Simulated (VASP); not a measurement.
# Sr2ZnPd6W (Fm-3m) in VASP: single point with r2SCAN

Aim: the single point of Sr2ZnPd6W with r2SCAN.

All numbers are computed with VASP 6.6.1; they aren't measurements. Logs are shortened: lines on timing, memory, paths and dates and some standing lists are left out, and cuts for length are marked.

**1. The cell of the first run**

Symmetry: Fm-3m, No. 225, cubic system. The conventional cell has a = 8.871 Å, b = 8.871 Å, c = 8.871 Å, α = 90.00°, β = 90.00°, γ = 90.00°. Within 2.6 Å of Zn (site symmetry m-3m) lie 6 Pd at 2.00 Å. W (site symmetry m-3m) has 6 Pd at 2.44 Å within 3.2 Å. Pd (site symmetry 4mm) has 1 Zn at 2.00 Å and 1 W at 2.44 Å within 2.6 Å. Within 4.1 Å of Sr (site symmetry -43m) lie 12 Pd at 3.14 Å and 4 Zn at 3.84 Å and 4 W at 3.84 Å.

**2. Single point, r2SCAN**

Contents of POSCAR:

```
Sr2ZnPd6W
1.0
    0.0000000000      4.4356910000      4.4356910000
    4.4356910000      0.0000000000      4.4356910000
    4.4356910000      4.4356910000      0.0000000000
Zn W Pd Sr
1 1 6 2
Direct
    0.5000000000      0.5000000000      0.5000000000
    0.0000000000      0.0000000000      0.0000000000
    0.7250000000      0.2750000000      0.2750000000
    0.2750000000      0.7250000000      0.2750000000
    0.2750000000      0.7250000000      0.7250000000
    0.7250000000      0.2750000000      0.7250000000
    0.2750000000      0.2750000000      0.7250000000
    0.7250000000      0.7250000000      0.2750000000
    0.2500000000      0.2500000000      0.2500000000
    0.7500000000      0.7500000000      0.7500000000
```

Contents of INCAR.step1:

```
PREC     = Accurate       # precision mode
ENCUT    = 520            # plane-wave cutoff, eV
ISMEAR   = -1             # smearing method
SIGMA    = 0.0392         # smearing width, eV
LREAL    = False          # projectors in reciprocal space
LASPH    = True           # aspherical terms in the spheres
NELM     = 100            # most SCF steps
NBANDS   = 64             # bands
GGA      = PE             # functional
ALGO     = Normal         # electronic algorithm
EDIFF    = 1E-4           # SCF threshold, eV
LWAVE    = True           # write WAVECAR
LCHARG   = False          # write CHGCAR
```

Contents of INCAR.step2:

```
PREC     = Accurate       # precision mode
ENCUT    = 520            # plane-wave cutoff, eV
EDIFF    = 1E-6           # SCF threshold, eV
ISMEAR   = -1             # smearing method
SIGMA    = 0.0392         # smearing width, eV
LREAL    = False          # projectors in reciprocal space
LASPH    = True           # aspherical terms in the spheres
NELM     = 100            # most SCF steps
ALGO     = Normal         # electronic algorithm
ISIF     = 2              # what is computed and relaxed
LWAVE    = False          # write WAVECAR
LCHARG   = False          # write CHGCAR
METAGGA  = R2SCAN         # meta-GGA
LMIXTAU  = True         
NBANDS   = 64             # bands
ISTART   = 1
```

Contents of KPOINTS:

```
regular mesh
0
Gamma
  7 7 7
```

Potentials or basis: VASP PAW PBE potentials, release 64 (Zn, W_sv, Pd, Sr_sv).

On the command line:

```bash
$ cat potpaw_PBE.64/Zn/POTCAR potpaw_PBE.64/W_sv/POTCAR potpaw_PBE.64/Pd/POTCAR potpaw_PBE.64/Sr_sv/POTCAR > POTCAR
$ cp INCAR.step1 INCAR
$ mpirun -np 1 vasp_std > vasp.out
$ cp INCAR.step2 INCAR
$ mpirun -np 1 vasp_std > vasp.out
```

OUTCAR:

```text
PREC = Accurate
   ENCUT = 520
   EDIFF = 1E-6
   ISMEAR = -1
   LREAL = False
   LASPH = True
   NELM = 100
   ISIF = 2
   METAGGA = R2SCAN
   ISTART = 1

 ion  position               nearest neighbor table
   1  0.500  0.500  0.500-   3 2.00   4 2.00   5 2.00   6 2.00   7 2.00   8 2.00   9 3.84   9 3.84
                             9 3.84   9 3.84  10 3.84  10 3.84  10 3.84  10 3.84
   2  0.000  0.000  0.000-   3 2.44   4 2.44   5 2.44   6 2.44   7 2.44   8 2.44  10 3.84  10 3.84
                            10 3.84   9 3.84  10 3.84   9 3.84   9 3.84   9 3.84
   3  0.725  0.275  0.275-   1 2.00   2 2.44   4 2.82   6 2.82   7 2.82   8 2.82   9 3.14   9 3.14
                            10 3.14  10 3.14
   4  0.275  0.725  0.275-   1 2.00   2 2.44   3 2.82   5 2.82   7 2.82   8 2.82   9 3.14   9 3.14
                            10 3.14  10 3.14
   5  0.275  0.725  0.725-   1 2.00   2 2.44   4 2.82   6 2.82   7 2.82   8 2.82   9 3.14   9 3.14
                            10 3.14  10 3.14
   6  0.725  0.275  0.725-   1 2.00   2 2.44   3 2.82   5 2.82   7 2.82   8 2.82   9 3.14   9 3.14
                            10 3.14  10 3.14
   7  0.275  0.275  0.725-   1 2.00   2 2.44   3 2.82   4 2.82   5 2.82   6 2.82   9 3.14   9 3.14
                            10 3.14  10 3.14
   8  0.725  0.725  0.275-   1 2.00   2 2.44   3 2.82   4 2.82   5 2.82   6 2.82   9 3.14   9 3.14
                            10 3.14  10 3.14
   9  0.250  0.250  0.250-   3 3.14   4 3.14   7 3.14   5 3.14   6 3.14   7 3.14   4 3.14   5 3.14
                             8 3.14   3 3.14   6 3.14   8 3.14   1 3.84   2 3.84   2 3.84   1 3.84
  10  0.750  0.750  0.750-   4 3.14   5 3.14   7 3.14   3 3.14   6 3.14   7 3.14   3 3.14   4 3.14
                             8 3.14   5 3.14   6 3.14   8 3.14   1 3.84   2 3.84   1 3.84   1 3.84

  LATTYP: Found a face centered cubic cell.
 ALAT       =     8.8713820000

  Lattice vectors:

 A1 = (   0.0000000000,   4.4356910000,   4.4356910000)
 A2 = (   4.4356910000,   0.0000000000,   4.4356910000)
 A3 = (   4.4356910000,   4.4356910000,   0.0000000000)

Analysis of symmetry for initial positions (statically):
=====================================================================
 Subroutine PRICEL returns:
 Original cell was already a primitive cell.

 Routine SETGRP: Setting up the symmetry group for a
 face centered cubic supercell.

 Subroutine GETGRP returns: Found 48 space group operations
 (whereof 48 operations were pure point group operations)
 out of a pool of 48 trial point group operations.

The static configuration has the point symmetry O_h .

Analysis of symmetry for dynamics (positions and initial velocities):
=====================================================================
 Subroutine PRICEL returns:
 Original cell was already a primitive cell.

 Routine SETGRP: Setting up the symmetry group for a
 face centered cubic supercell.

 Subroutine GETGRP returns: Found 48 space group operations
 (whereof 48 operations were pure point group operations)
 out of a pool of 48 trial point group operations.

The dynamic configuration has the point symmetry O_h .

 Subroutine INISYM returns: Found 48 space group operations
 (whereof 48 operations are pure point group operations),
 and found     1 'primitive' translations

----------------------------------------------------------------------------------------

                                     Primitive cell

  volume of cell :     174.5476

  direct lattice vectors                    reciprocal lattice vectors
     0.000000000  4.435691000  4.435691000    -0.112722009  0.112722009  0.112722009
     4.435691000  0.000000000  4.435691000     0.112722009 -0.112722009  0.112722009
     4.435691000  4.435691000  0.000000000     0.112722009  0.112722009 -0.112722009

  length of vectors
     6.273014371  6.273014371  6.273014371     0.195240246  0.195240246  0.195240246

  position of ions in fractional coordinates (direct lattice)
     0.500000000  0.500000000  0.500000000
     0.000000000  0.000000000  0.000000000
     0.725000000  0.275000000  0.275000000
     0.275000000  0.725000000  0.275000000
     0.275000000  0.725000000  0.725000000
     0.725000000  0.275000000  0.725000000
     0.275000000  0.275000000  0.725000000
     0.725000000  0.725000000  0.275000000
     0.250000000  0.250000000  0.250000000
     0.750000000  0.750000000  0.750000000

  ion indices of the primitive-cell ions
   primitive index   ion index
                 1           1
                 2           2
                 3           3
                 4           4
                 5           5
                 6           6
                 7           7
                 8           8
                 9           9
                10          10

----------------------------------------------------------------------------------------

 KPOINTS: regular mesh

Automatic generation of k-mesh.
 Grid dimensions read from file:
 generate k-points for:    7    7    7

 Generating k-lattice:

  Cartesian coordinates                     Fractional coordinates (reciprocal lattice)
    -0.016103144  0.016103144  0.016103144     0.142857143  0.000000000  0.000000000
     0.016103144 -0.016103144  0.016103144     0.000000000  0.142857143  0.000000000
     0.016103144  0.016103144 -0.016103144     0.000000000  0.000000000  0.142857143

  Length of vectors
     0.027891464  0.027891464  0.027891464

  Shift w.r.t. Gamma in fractional coordinates (k-lattice)
     0.000000000  0.000000000  0.000000000

 Subroutine IBZKPT returns following result:
 ===========================================

 Found     20 irreducible k-points:

 Following reciprocal coordinates:
            Coordinates               Weight
  0.000000  0.000000  0.000000      1.000000
  0.142857  0.000000  0.000000      8.000000
  0.285714  0.000000  0.000000      8.000000
  0.428571  0.000000  0.000000      8.000000
  0.142857  0.142857  0.000000      6.000000
  0.285714  0.142857  0.000000     24.000000
[... 12 lines left out ...]
 -0.428571  0.428571  0.142857     24.000000
 -0.285714  0.428571  0.142857     24.000000
   k-points           NKPTS =     20   k-points in BZ     NKDIM =     20   number of bands    NBANDS=     64
   number of dos      NEDOS =    301   number of ions     NIONS =     10
   total plane-waves  NPLWV = 110592
   dimension x,y,z NGX =    48 NGY =   48 NGZ =   48
   dimension x,y,z NGXF=    96 NGYF=   96 NGZF=   96
   ions per type =               1   1   6   2
   NGX,Y,Z   is equivalent  to a cutoff of  12.72, 12.72, 12.72 a.u.
   NGXF,Y,Z  is equivalent  to a cutoff of  25.44, 25.44, 25.44 a.u.
 SYSTEM =  unknown system
   PREC   = accura    normal or accurate (medium, high low for compatibility)
   ISTART =      1    job   : 0-new  1-cont  2-samecut
   ICHARG =      0    charge: 1-file 2-atom 10-const
   ISPIN  =      1    spin polarized calculation?
   LNONCOLLINEAR =      F non collinear calculations
   LSORBIT =      F    spin-orbit coupling
   LASPH  =      T    aspherical Exc in radial PAW
   ENCUT  =  520.0 eV  38.22 Ry    6.18 a.u.  11.66 11.66 11.66*2*pi/ulx,y,z
   NELM   =    100;   NELMIN=  2; NELMDL=  0     # of ELM steps
   EDIFF  = 0.1E-05   stopping-criterion for ELM
   LREAL  =      F    real-space projection
   EDIFFG = 0.1E-04   stopping-criterion for IOM
   NSW    =      0    number of steps for IOM
   IBRION =     -1    ionic relax: 0-MD 1-quasi-New 2-CG
   NFREE  =      0    steps in history (QN), initial steepest desc. (CG)
   ISIF   =      2    stress and relaxation
   ISYM   =      2    0-nonsym 1-usesym 2-fastsym
   POTIM  = 0.5000    time-step for ionic-motion
   TEBEG  =    0.0;   TEEND  =   0.0 temperature during run
   PSTRESS=    0.0 pullay stress
   NELECT =     106.0000    total number of electrons
   NUPDOWN=      -1.0000    fix difference up-down
   EMIN   =  10.00;   EMAX   =-10.00  energy-range for DOS
   EFERMI =   0.00;   METHOD = LEGACY
   ISMEAR =    -1;   SIGMA  =   0.04  broadening in eV -4-tet -1-fermi 0-gaus
   EFERMI_NEDOS =   21; number of points for ismear=-14 and -15
   IALGO  =     38    algorithm
   IMIX   =      4    mixing-type and parameters
     AMIX     =   0.40;   BMIX     =  1.00
     AMIX_MAG =   1.60;   BMIX_MAG =  1.00
  volume/ion in A,a.u.               =      17.45       117.79
  Fermi-wavevector in a.u.,A,eV,Ry     =   1.386348  2.619817 26.149853  1.921960
  Thomas-Fermi vector in A             =   2.510672
   LORBIT       =      0    0 simple, 1 ext, 2 COOP (PROOUT), +10 PAW based schemes
   METAGGA = R2SCAN    functional components
   LHFCALC =     F    Hartree Fock is set to
   AEXX    =    0.0000 exact exchange contribution
   IVDW    =     0    specifies the selected vdW correction
   LEPSILON=     F    determine dielectric tensor
   LRPA    =     F    only Hartree local field effects (RPA)
 non-spin polarized calculation
  energy-cutoff  :      520.00
  volume of cell :      174.55
 maximum number of plane-waves:      4729
   NGX = 23   NGY = 23   NGZ = 23

 number of electron     105.9999999 magnetization

 Free energy of the ion-electron system (eV)
  ---------------------------------------------------
  ext. energy  EPLUGINS =         0.00000000
  ---------------------------------------------------
  free energy    TOTEN  =      -219.39541916 eV

  energy without entropy =     -219.37623153  energy(sigma->0) =     -219.38582534

 E-fermi :   7.9370     XC(G=0): -12.6867

 val. band max:        7.9346636681   @ k =   0.2857   0.0000   0.0000
 cond. band min:       7.9429788208   @ k =  -0.1429   0.1429   0.0000
 fundamental gap:      0.0083151527
 Fermi energy:         7.9370200272

 k-point     1 :       0.0000    0.0000    0.0000
  band No.  band energies     occupation
      1     -68.3625      2.00000
      2     -32.0177      2.00000
      3     -32.0177      2.00000
      4     -32.0177      2.00000
      5     -28.2548      2.00000
      6     -28.2447      2.00000
[... 56 lines left out ...]
     63      11.3726      0.00000
     64      12.5376      0.00000

 k-point     2 :       0.1429    0.0000    0.0000
  band No.  band energies     occupation
      1     -68.3625      2.00000
      2     -32.0178      2.00000
      3     -32.0177      2.00000
      4     -32.0177      2.00000
      5     -28.2541      2.00000
      6     -28.2450      2.00000
[... 56 lines left out ...]
     63      11.2921      0.00000
     64      12.4780      0.00000

 k-point     3 :       0.2857    0.0000    0.0000
  band No.  band energies     occupation
      1     -68.3624      2.00000
      2     -32.0179      2.00000
      3     -32.0177      2.00000
      4     -32.0176      2.00000
      5     -28.2522      2.00000
      6     -28.2459      2.00000
[... 1128 lines left out ...]
     63      11.6199      0.00000
     64      13.3153      0.00000

 k-point    20 :      -0.2857    0.4286    0.1429
  band No.  band energies     occupation
      1     -68.3624      2.00000
      2     -32.0178      2.00000
      3     -32.0177      2.00000
      4     -32.0176      2.00000
      5     -28.2484      2.00000
      6     -28.2480      2.00000
[... 56 lines left out ...]
     63      11.9135      0.00000
     64      13.1339      0.00000

------------------------ aborting loop because EDIFF is reached ----------------------------------------

  FORCE on cell =-STRESS in cart. coord.  units (eV):
  Direction    XX          YY          ZZ          XY          YZ          ZX
  --------------------------------------------------------------------------------------
  -------------------------------------------------------------------------------------
  Total       49.2786627     49.2786627     49.2786627      0.0000000      0.0000000      0.0000000
  in kB      452.3302642    452.3302642    452.3302642      0.0000000      0.0000000      0.0000000
  external PRESSURE =     452.3302642 kB  Pullay stress =       0.0000000 kB

 VOLUME and BASIS-vectors are now :
 -----------------------------------------------------------------------------
  energy-cutoff  :      520.00
  volume of cell :      174.55
      direct lattice vectors                 reciprocal lattice vectors
     0.000000000  4.435691000  4.435691000    -0.112722009  0.112722009  0.112722009
     4.435691000  0.000000000  4.435691000     0.112722009 -0.112722009  0.112722009
     4.435691000  4.435691000  0.000000000     0.112722009  0.112722009 -0.112722009

 POSITION                                       TOTAL-FORCE (eV/Angst)
 -----------------------------------------------------------------------------------
      4.43569      4.43569      4.43569        -0.000000      0.000000      0.000000
      0.00000      0.00000      0.00000        -0.000000      0.000000      0.000000
      2.43963      4.43569      4.43569        -8.472794      0.000000      0.000000
      4.43569      2.43963      4.43569        -0.000000     -8.472794      0.000000
      6.43175      4.43569      4.43569         8.472794      0.000000      0.000000
      4.43569      6.43175      4.43569        -0.000000      8.472794      0.000000
      4.43569      4.43569      2.43963        -0.000000      0.000000     -8.472794
      4.43569      4.43569      6.43175        -0.000000      0.000000      8.472794
      2.21785      2.21785      2.21785        -0.000000      0.000000     -0.000000
      6.65354      6.65354      6.65354         0.000000      0.000000      0.000000
 -----------------------------------------------------------------------------------
    total drift:                               -0.000000      0.000000      0.000000

  FREE ENERGIE OF THE ION-ELECTRON SYSTEM (eV)
  ---------------------------------------------------
  free  energy   TOTEN  =      -219.3954191597 eV

  energy  without entropy=     -219.3762315257  energy(sigma->0) =     -219.38582534
```

It took 27 min on 1 thread of Intel Xeon 8481C, shared host; peak memory 0.51 GiB.

What came out:

| Quantity | Value |
| --- | --- |
| Free energy | -219.3954 eV |
| Pressure | 45.2 GPa |
| Largest force | 8.473 eV/Å |
| Band gap on the k mesh | zero (bands 53 and 54 overlap by 0.60 eV) |

Forces in eV/Å, atoms in the order of the input:
```
Zn   0.000  0.000  0.000
W    0.000  0.000  0.000
Pd  -8.473  0.000  0.000
Pd   0.000 -8.473  0.000
Pd   8.473  0.000  0.000
Pd   0.000  8.473  0.000
Pd   0.000  0.000 -8.473
Pd   0.000  0.000  8.473
Sr   0.000  0.000  0.000
Sr   0.000  0.000  0.000
```

Caveat: the cell stands under pressure; the PAW data sets were made with another functional, which shifts forces and pressure a little; spin-orbit coupling is left out, which moves the levels of the heavy elements.
